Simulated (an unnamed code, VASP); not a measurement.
**ZnO: VASP beside the unnamed code**

The input INCAR:

```
PREC     = Accurate       # precision mode
ENCUT    = 1340           # plane-wave cutoff, eV
EDIFF    = 1E-6           # SCF threshold, eV
ISMEAR   = 0              # smearing method
SIGMA    = 0.05           # smearing width, eV
LREAL    = F              # projectors in reciprocal space
LASPH    = T              # aspherical terms in the spheres
NELM     = 120            # most SCF steps
ALGO     = Normal         # electronic algorithm
ISIF     = 2              # what is computed and relaxed
LWAVE    = F              # write WAVECAR
LCHARG   = F              # write CHGCAR
GGA      = PE             # functional
NBANDS   = 26             # bands
GGA_COMPAT= F
```

KPOINTS

```
regular mesh
0
Gamma
  12 12 6
```

Contents of POSCAR:

```
ZnO
1.0
    3.0048531289      0.0000000000      0.0000000000
   -1.5024265644      2.6022791443      0.0000000000
    0.0000000000      0.0000000000      6.3048510930
Zn O
2 2
Direct
    0.3333333333      0.6666666667      0.0015026883
    0.6666666667      0.3333333333      0.5015026883
    0.3333333333      0.6666666667      0.3805973117
    0.6666666667      0.3333333333      0.8805973117
```

Input for the unnamed code:

```yaml
crystal:
  lattice:
    - [3.0048531289, 0.0, 0.0]
    - [-1.5024265644, 2.6022791443, 0.0]
    - [0.0, 0.0, 6.304851093]
  atoms:
    - { symbol: Zn, position: [0.3333333333, 0.6666666667, 0.0015026883] }
    - { symbol: Zn, position: [0.6666666667, 0.3333333333, 0.5015026883] }
    - { symbol: O, position: [0.3333333333, 0.6666666667, 0.3805973117] }
    - { symbol: O, position: [0.6666666667, 0.3333333333, 0.8805973117] }
basis:
  ecutwfc: 420
kpoints:
  mp_grid: { grid: [12, 12, 6] }
hamiltonian:
  xc: pbe
scf:
  occupations: { method: gaussian, width: 0.05 }
output:
  forces: true
  stress: true
  eigenvalues: true
```

Alike in both runs: task single point; functional PBE; k mesh 12 × 12 × 6; occupations gaussian, width 0.05 eV; no spin polarisation.

|  | VASP | unnamed code |
| --- | --- | --- |
| version | VASP 6.6.1 | unnamed code |
| potentials or method | VASP PAW PBE potentials, release 64 (Zn, O_h) | scalar-relativistic, plane waves, PAW |
| plane-wave cutoff (eV) | 1340 | 420 |
| valence electrons in the cell | 36 | 36 |

|  | VASP | unnamed code | unnamed code less VASP |
| --- | --- | --- | --- |
| gap on the k mesh at the Fermi level (eV) | none | none | - |
| pressure (GPa) | 11.4 | 10.4 | -0.94 |
| traceless stress, the component that is largest in VASP (GPa) | -27.41 | -26.60 | +0.806 |
| rms of the force components (eV/Å) | 0.452 | 0.395 | -0.0572 |

Atom by atom the forces differ by 0.057 eV/Å (rms over components). A gap of «none» marks a metal or a gap that the smearing closes.

Cost of the runs:

- unnamed code: 5.1 s of wall time on 1 thread of an Intel Xeon Platinum 8488C (Sapphire Rapids), started by `dft run input.yaml --threads 1 --pin off --max-ram 2560MiB --backend cpu --events-out ev --progress --plain --runs-dir out`.

Each time is that of a single run on a shared host, so it is rough. A run may also have computed things that aren't shown. The unnamed code was a development build. These times show the scale of the cost.
